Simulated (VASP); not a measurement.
# KLu (Fm-3m) in VASP: notebook

KLu is run at these levels: PBE; tasks: single point, relaxation of cell and atoms.

Everything below comes from runs of VASP 6.6.1. Logs are shortened: lines on timing, memory, paths and dates and some standing lists are left out, and cuts for length are marked.

**1. The cell of the first run**

The structure is cubic, space group Fm-3m (No. 225). Conventional cell: a = 7.104 Å, b = 7.104 Å, c = 7.104 Å, α = 90.00°, β = 90.00°, γ = 90.00°. K (site symmetry m-3m) has 6 Lu at 3.55 Å within 4.7 Å. Lu (site symmetry m-3m) has 6 K at 3.55 Å within 4.7 Å.

The cell was built from a structure type or drawn by symmetry, and may not be a known phase.

**2. Single point, PBE**

INCAR reads:

```
SYSTEM = KLu
ALGO = Fast ; EDIFF = 1E-7
ENCUT = 520 ; GGA = PE
ISIF = 2 ; ISMEAR = 0
LASPH = .TRUE. ; LCHARG = .TRUE.
LELF = .TRUE. ; LREAL = .FALSE.
LVHAR = .TRUE. ; LWAVE = .FALSE.
NBANDS = 24 ; NELM = 100
PREC = Accurate ; SIGMA = 0.1
```

KPOINTS reads:

```
k-points
0
G
  6 6 6
  0 0 0
```

POSCAR reads:

```
KLu
1.0
    0.0000000000      3.5518683009      3.5518683009
    3.5518683009      0.0000000000      3.5518683009
    3.5518683009      3.5518683009      0.0000000000
K Lu
1 1
Direct
    0.5000000000      0.5000000000      0.5000000000
    0.0000000000      0.0000000000      0.0000000000
```

Potentials or basis: VASP PAW PBE potentials, release 64 (K_sv, Lu).

Command:

```console
cat potpaw_PBE.64/K_sv/POTCAR potpaw_PBE.64/Lu/POTCAR > POTCAR
mpirun -np 1 vasp_std > vasp.out
```

OUTCAR:

```text
SYSTEM = KLu
   EDIFF = 1E-7
   ENCUT = 520
   GGA = PE
   ISIF = 2
   ISMEAR = 0
   LASPH = .TRUE.
   LREAL = .FALSE.
   NELM = 100
   PREC = Accurate

 ion  position               nearest neighbor table
   1  0.500  0.500  0.500-   2 3.55   2 3.55   2 3.55   2 3.55   2 3.55   2 3.55
   2  0.000  0.000  0.000-   1 3.55   1 3.55   1 3.55   1 3.55   1 3.55   1 3.55

  LATTYP: Found a face centered cubic cell.
 ALAT       =     7.1037366018

  Lattice vectors:

 A1 = (   0.0000000000,   3.5518683009,   3.5518683009)
 A2 = (   3.5518683009,   0.0000000000,   3.5518683009)
 A3 = (   3.5518683009,   3.5518683009,   0.0000000000)

Analysis of symmetry for initial positions (statically):
=====================================================================
 Subroutine PRICEL returns:
 Original cell was already a primitive cell.

 Routine SETGRP: Setting up the symmetry group for a
 face centered cubic supercell.

 Subroutine GETGRP returns: Found 48 space group operations
 (whereof 48 operations were pure point group operations)
 out of a pool of 48 trial point group operations.

The static configuration has the point symmetry O_h .

Analysis of symmetry for dynamics (positions and initial velocities):
=====================================================================
 Subroutine PRICEL returns:
 Original cell was already a primitive cell.

 Routine SETGRP: Setting up the symmetry group for a
 face centered cubic supercell.

 Subroutine GETGRP returns: Found 48 space group operations
 (whereof 48 operations were pure point group operations)
 out of a pool of 48 trial point group operations.

The dynamic configuration has the point symmetry O_h .

 Subroutine INISYM returns: Found 48 space group operations
 (whereof 48 operations are pure point group operations),
 and found     1 'primitive' translations

----------------------------------------------------------------------------------------

                                     Primitive cell

  volume of cell :      89.6191

  direct lattice vectors                    reciprocal lattice vectors
     0.000000000  3.551868301  3.551868301    -0.140770985  0.140770985  0.140770985
     3.551868301  0.000000000  3.551868301     0.140770985 -0.140770985  0.140770985
     3.551868301  3.551868301  0.000000000     0.140770985  0.140770985 -0.140770985

  length of vectors
     5.023100323  5.023100323  5.023100323     0.243822499  0.243822499  0.243822499

  position of ions in fractional coordinates (direct lattice)
     0.500000000  0.500000000  0.500000000
     0.000000000  0.000000000  0.000000000

  ion indices of the primitive-cell ions
   primitive index   ion index
                 1           1
                 2           2

----------------------------------------------------------------------------------------

 KPOINTS: k-points

Automatic generation of k-mesh.
 Grid dimensions read from file:
 generate k-points for:    6    6    6

 Generating k-lattice:

  Cartesian coordinates                     Fractional coordinates (reciprocal lattice)
    -0.023461831  0.023461831  0.023461831     0.166666667  0.000000000  0.000000000
     0.023461831 -0.023461831  0.023461831     0.000000000  0.166666667  0.000000000
     0.023461831  0.023461831 -0.023461831     0.000000000  0.000000000  0.166666667

  Length of vectors
     0.040637083  0.040637083  0.040637083

  Shift w.r.t. Gamma in fractional coordinates (k-lattice)
     0.000000000  0.000000000  0.000000000

 Subroutine IBZKPT returns following result:
 ===========================================

 Found     16 irreducible k-points:

 Following reciprocal coordinates:
            Coordinates               Weight
  0.000000  0.000000  0.000000      1.000000
  0.166667  0.000000  0.000000      8.000000
  0.333333  0.000000  0.000000      8.000000
  0.500000  0.000000  0.000000      4.000000
  0.166667  0.166667  0.000000      6.000000
  0.333333  0.166667  0.000000     24.000000
[... 8 lines left out ...]
 -0.333333  0.333333  0.166667     24.000000
 -0.333333  0.500000  0.166667     12.000000
   k-points           NKPTS =     16   k-points in BZ     NKDIM =     16   number of bands    NBANDS=     24
   number of dos      NEDOS =    301   number of ions     NIONS =      2
   total plane-waves  NPLWV =  64000
   dimension x,y,z NGX =    40 NGY =   40 NGZ =   40
   dimension x,y,z NGXF=    80 NGYF=   80 NGZF=   80
   ions per type =               1   1
   NGX,Y,Z   is equivalent  to a cutoff of  13.24, 13.24, 13.24 a.u.
   NGXF,Y,Z  is equivalent  to a cutoff of  26.48, 26.48, 26.48 a.u.
 SYSTEM =  KLu
   PREC   = accura    normal or accurate (medium, high low for compatibility)
   ISTART =      0    job   : 0-new  1-cont  2-samecut
   ICHARG =      2    charge: 1-file 2-atom 10-const
   ISPIN  =      1    spin polarized calculation?
   LNONCOLLINEAR =      F non collinear calculations
   LSORBIT =      F    spin-orbit coupling
   LASPH  =      T    aspherical Exc in radial PAW
   ENCUT  =  520.0 eV  38.22 Ry    6.18 a.u.   9.34  9.34  9.34*2*pi/ulx,y,z
   NELM   =    100;   NELMIN=  2; NELMDL= -5     # of ELM steps
   EDIFF  = 0.1E-06   stopping-criterion for ELM
   LREAL  =      F    real-space projection
   EDIFFG = 0.1E-05   stopping-criterion for IOM
   NSW    =      0    number of steps for IOM
   IBRION =     -1    ionic relax: 0-MD 1-quasi-New 2-CG
   NFREE  =      0    steps in history (QN), initial steepest desc. (CG)
   ISIF   =      2    stress and relaxation
   ISYM   =      2    0-nonsym 1-usesym 2-fastsym
   POTIM  = 0.5000    time-step for ionic-motion
   TEBEG  =    0.0;   TEEND  =   0.0 temperature during run
   PSTRESS=    0.0 pullay stress
   NELECT =      34.0000    total number of electrons
   NUPDOWN=      -1.0000    fix difference up-down
   EMIN   =  10.00;   EMAX   =-10.00  energy-range for DOS
   EFERMI =   0.00;   METHOD = LEGACY
   ISMEAR =     0;   SIGMA  =   0.10  broadening in eV -4-tet -1-fermi 0-gaus
   EFERMI_NEDOS =   21; number of points for ismear=-14 and -15
   IALGO  =     68    algorithm
   IMIX   =      4    mixing-type and parameters
     AMIX     =   0.40;   BMIX     =  1.00
     AMIX_MAG =   1.60;   BMIX_MAG =  1.00
  volume/ion in A,a.u.               =      44.81       302.39
  Fermi-wavevector in a.u.,A,eV,Ry     =   1.185134  2.239579 19.109976  1.404544
  Thomas-Fermi vector in A             =   2.321334
   LORBIT       =      0    0 simple, 1 ext, 2 COOP (PROOUT), +10 PAW based schemes
   GGA     = PE    functional components
   LHFCALC =     F    Hartree Fock is set to
   AEXX    =    0.0000 exact exchange contribution
   IVDW    =     0    specifies the selected vdW correction
   LEPSILON=     F    determine dielectric tensor
   LRPA    =     F    only Hartree local field effects (RPA)
 non-spin polarized calculation
 RMM-DIIS sequential band-by-band and
 Gauss-broadening in eV      SIGMA  =   0.10
  energy-cutoff  :      520.00
  volume of cell :       89.62
 maximum number of plane-waves:      2450
 NGX is ok and might be reduce to    40
   NGX = 19   NGY = 19   NGZ = 19

 number of electron      33.9999997 magnetization

 Free energy of the ion-electron system (eV)
  ---------------------------------------------------
  ext. energy  EPLUGINS =         0.00000000
  ---------------------------------------------------
  free energy    TOTEN  =        -3.03788275 eV

  energy without entropy =       -3.03190523  energy(sigma->0) =       -3.03489399

 E-fermi :   0.8091     XC(G=0):  -7.9389

 val. band max:        0.6792659534   @ k =   0.3333   0.1667   0.0000
 cond. band min:       0.8237919684   @ k =   0.5000   0.5000   0.0000
 fundamental gap:      0.1445260151
 Fermi energy:         0.8090709862

 k-point     1 :       0.0000    0.0000    0.0000
  band No.  band energies     occupation
      1     -57.5135      2.00000
      2     -30.2701      2.00000
      3     -28.0954      2.00000
      4     -28.0954      2.00000
      5     -28.0954      2.00000
      6     -13.8021      2.00000
[... 16 lines left out ...]
     23       6.7056      0.00000
     24       6.7060      0.00000

 k-point     2 :       0.1667    0.0000    0.0000
  band No.  band energies     occupation
      1     -57.5135      2.00000
      2     -30.2702      2.00000
      3     -28.0958      2.00000
      4     -28.0955      2.00000
      5     -28.0955      2.00000
      6     -13.8165      2.00000
[... 16 lines left out ...]
     23       5.7830      0.00000
     24       5.7844      0.00000

 k-point     3 :       0.3333    0.0000    0.0000
  band No.  band energies     occupation
      1     -57.5135      2.00000
      2     -30.2703      2.00000
      3     -28.0966      2.00000
      4     -28.0959      2.00000
      5     -28.0959      2.00000
      6     -13.8449      2.00000
[... 16 lines left out ...]
     23       4.5135      0.00000
     24       4.5135      0.00000

 k-point     4 :       0.5000    0.0000    0.0000
  band No.  band energies     occupation
      1     -57.5135      2.00000
      2     -30.2704      2.00000
      3     -28.0969      2.00000
      4     -28.0961      2.00000
      5     -28.0961      2.00000
      6     -13.8588      2.00000
[... 16 lines left out ...]
     23       3.7286      0.00000
     24       3.7286      0.00000

 k-point     5 :       0.1667    0.1667    0.0000
  band No.  band energies     occupation
      1     -57.5135      2.00000
      2     -30.2700      2.00000
      3     -28.0959      2.00000
      4     -28.0959      2.00000
      5     -28.0956      2.00000
      6     -13.8196      2.00000
[... 235 lines left out ...]
 k-point    14 :       0.5000    0.3333    0.1667
  band No.  band energies     occupation
      1     -57.5135      2.00000
      2     -30.2692      2.00000
      3     -28.0978      2.00000
      4     -28.0977      2.00000
      5     -28.0963      2.00000
      6     -13.8426      2.00000
[... 16 lines left out ...]
     23       4.0841      0.00000
     24       4.1397      0.00000

 k-point    15 :      -0.3333    0.3333    0.1667
  band No.  band energies     occupation
      1     -57.5134      2.00000
      2     -30.2689      2.00000
      3     -28.0984      2.00000
      4     -28.0982      2.00000
      5     -28.0962      2.00000
      6     -13.8417      2.00000
[... 16 lines left out ...]
     23       3.5986      0.00000
     24       3.6764      0.00000

 k-point    16 :      -0.3333    0.5000    0.1667
  band No.  band energies     occupation
      1     -57.5134      2.00000
      2     -30.2682      2.00000
      3     -28.0997      2.00000
      4     -28.0982      2.00000
      5     -28.0965      2.00000
      6     -13.8368      2.00000
[... 16 lines left out ...]
     23       3.4397      0.00000
     24       3.5268      0.00000

------------------------ aborting loop because EDIFF is reached ----------------------------------------

  FORCE on cell =-STRESS in cart. coord.  units (eV):
  Direction    XX          YY          ZZ          XY          YZ          ZX
  --------------------------------------------------------------------------------------
  -------------------------------------------------------------------------------------
  Total        0.1184303      0.1184303      0.1184303      0.0000000     -0.0000000     -0.0000000
  in kB        2.1172528      2.1172528      2.1172528      0.0000000     -0.0000000     -0.0000000
  external PRESSURE =       2.1172528 kB  Pullay stress =       0.0000000 kB

 VOLUME and BASIS-vectors are now :
 -----------------------------------------------------------------------------
  energy-cutoff  :      520.00
  volume of cell :       89.62
      direct lattice vectors                 reciprocal lattice vectors
     0.000000000  3.551868301  3.551868301    -0.140770985  0.140770985  0.140770985
     3.551868301  0.000000000  3.551868301     0.140770985 -0.140770985  0.140770985
     3.551868301  3.551868301  0.000000000     0.140770985  0.140770985 -0.140770985

 POSITION                                       TOTAL-FORCE (eV/Angst)
 -----------------------------------------------------------------------------------
      3.55187      3.55187      3.55187         0.000000      0.000000      0.000000
      0.00000      0.00000      0.00000        -0.000000     -0.000000     -0.000000
 -----------------------------------------------------------------------------------
    total drift:                                0.000000     -0.000000     -0.000000

  FREE ENERGIE OF THE ION-ELECTRON SYSTEM (eV)
  ---------------------------------------------------
  free  energy   TOTEN  =        -3.0378827503 eV

  energy  without entropy=       -3.0319052341  energy(sigma->0) =       -3.03489399
```

Run time: 2.6 min. Hardware: 1 thread of Intel Xeon 6975P-C (Granite Rapids), shared host; peak memory 0.27 GiB.

What came out:

```yaml
Free_energy: -3.0379 eV
Pressure: 0.2 GPa
Band_gap_on_the_k_mesh: zero (bands 17 and 18 overlap by 0.56 eV)
```

Caveat: spin-orbit coupling is left out, which moves the levels of the heavy elements.

**3. Relaxation of cell and atoms, PBE**

This run uses another cell than the first one, of 32.59 Å³/atom.

INCAR reads:

```
SYSTEM = KLu
PREC = Accurate ; ENCUT = 600
EDIFF = 1E-6 ; ISMEAR = 0
SIGMA = 0.1 ; LREAL = .FALSE.
LASPH = .TRUE. ; NELM = 100
ALGO = Normal ; ISIF = 3
LWAVE = .FALSE. ; LCHARG = .FALSE.
GGA = PE ; IBRION = 2
NSW = 90 ; EDIFFG = -0.04
```

KPOINTS reads:

```
regular mesh
0
G
  6 6 6
  0 0 0
```

POSCAR reads:

```
KLu
1.0
    0.0000000000      3.1941159600      3.1941159600
    3.1941159600      0.0000000000      3.1941159600
    3.1941159600      3.1941159600      0.0000000000
K Lu
1 1
Direct
    0.5000000000      0.5000000000      0.5000000000
    0.0000000000      0.0000000000      0.0000000000
```

Potentials or basis: VASP PAW PBE potentials, release 64 (K_sv, Lu).

Command:

```console
cat potpaw_PBE.64/K_sv/POTCAR potpaw_PBE.64/Lu/POTCAR > POTCAR
mpirun -np 1 vasp_std > vasp.out
```

Run time: 72 s. Hardware: 1 thread of Intel Xeon 6975P-C (Granite Rapids), shared host; peak memory 0.22 GiB.

Results (log left out):

- Free energy: -3.0347 eV
- Relaxed volume: 45.25 Å³/atom
- Relaxed cell: a = 5.039 Å, b = 5.039 Å, c = 5.039 Å, α = 60.00°, β = 60.00°, γ = 60.00°
- Space group after relaxing (to 0.1 Å): Fm-3m (No. 225)
- Energy gained by relaxing: 163.4 meV/atom
- Ionic steps: 6
- Pressure after relaxing: 0.0 GPa
- Band gap on the k mesh: zero (bands 17 and 18 overlap by 0.56 eV)

The path:
| step | energy change (eV) | largest force (eV/Å) | pressure (GPa) | volume (Å³) |
| --- | --- | --- | --- | --- |
| 1 | 0.0000 | 0.0000 | 5.14 | 65.18 |
| 2 | -0.2311 | 0.0000 | 2.33 | 75.55 |
| 3 | -0.3250 | 0.0000 | 0.16 | 88.24 |
| 4 | -0.3264 | 0.0000 | 0.14 | 89.45 |
| 5 | -0.3264 | 0.0000 | -0.19 | 91.89 |
| 6 | -0.3269 | 0.0000 | 0.01 | 90.49 |

Final structure:
```cif
data_structure
_symmetry_space_group_name_H-M 'P 1'
_symmetry_Int_Tables_number 1
_cell_length_a 5.0393
_cell_length_b 5.0393
_cell_length_c 5.0393
_cell_angle_alpha 60.000
_cell_angle_beta 60.000
_cell_angle_gamma 60.000
_cell_volume 90.49
loop_
_atom_site_label
_atom_site_type_symbol
_atom_site_fract_x
_atom_site_fract_y
_atom_site_fract_z
_atom_site_occupancy
K1 K 0.50000 0.50000 0.50000 1
Lu1 Lu 0.00000 0.00000 0.00000 1
```

Levels at points of the mesh, in eV from the Fermi level:
```csv
k point,band 13,band 14,band 15,band 16,band 17,band 18,band 19,band 20,band 21
"(0.00, 0.00, 0.00)",-6.91,-6.91,-6.90,-3.98,0.42,0.42,0.42,0.71,0.71
"(0.50, 0.00, 0.00)",-6.91,-6.91,-6.90,-2.01,-0.77,0.87,0.87,1.34,1.80
"(0.50, 0.50, 0.00)",-6.91,-6.91,-6.90,-1.64,-0.55,0.00,0.62,1.21,1.94
```

Caveat: the volume moved by over 15 % at a fixed basis, so the end points are rough; spin-orbit coupling is left out, which moves the levels of the heavy elements.

**4. Single point, PBE**

This run uses another cell than the first one, of 32.59 Å³/atom.

INCAR reads:

```
  PREC = Accurate
  ENCUT = 520
  EDIFF = 1E-6
  ISMEAR = 0
  SIGMA = 0.1
  LREAL = F
  LASPH = T
  NELM = 100
  ALGO = Fast
  ISIF = 2
  LWAVE = F
  LCHARG = F
  GGA = PE
  NBANDS = 24
```

KPOINTS reads:

```
Automatic mesh
0
Gamma
  6 6 6
```

POSCAR is that of step 3.

Command:

```console
cat potpaw_PBE.64/K_sv/POTCAR potpaw_PBE.64/Lu/POTCAR > POTCAR
mpirun -np 1 vasp_std > vasp.out
```

Wall time 57 s (1 thread of Intel Xeon 6975P-C (Granite Rapids), shared host); peak memory 0.24 GiB.

The run converged. Its results:

* Free energy: -2.7078 eV
* Pressure: 4.9 GPa
* Band gap on the k mesh: zero (bands 17 and 18 overlap by 0.25 eV)

Levels at points of the mesh, in eV from the Fermi level:
```csv
k point,band 13,band 14,band 15,band 16,band 17,band 18,band 19,band 20,band 21,band 22
"(0.00, 0.00, 0.00)",-6.39,-6.39,-6.38,-4.39,0.24,0.24,0.24,0.69,0.69,6.15
"(0.50, 0.00, 0.00)",-6.40,-6.39,-6.37,-1.73,-0.70,1.28,1.28,2.25,2.60,2.60
"(0.50, 0.50, 0.00)",-6.39,-6.39,-6.37,-1.33,-1.17,0.46,1.14,1.45,2.74,2.74
```

Caveat: the cell stands under pressure; spin-orbit coupling is left out, which moves the levels of the heavy elements.

**5. The runs side by side**

| task | cell | cutoff (eV) | gap on the mesh (eV) | pressure (GPa) |
| --- | --- | --- | --- | --- |
| single point | a = 5.023 Å, angles 60.0°, 2 atoms | 520 | none | 0.2 |
| relaxation of cell and atoms | relaxed from a = 4.517 Å, angles 60.0°, 2 atoms | 600 | none | 0.0 |
| single point | a = 4.517 Å, angles 60.0°, 2 atoms | 520 | none | 4.9 |

Alike in all rows: level PBE; potentials or basis VASP PAW PBE potentials, release 64 (K_sv, Lu); no spin polarisation; k mesh 6 × 6 × 6; smearing gaussian 0.1 eV.

Caveats: spin-orbit coupling is left out, which moves the levels of the heavy elements; the volume moved by over 15 % at a fixed basis, so the end points are rough (at least some runs); the cell stands under pressure (at least some runs).

Absolute energies hang on the potentials; compare differences alone.
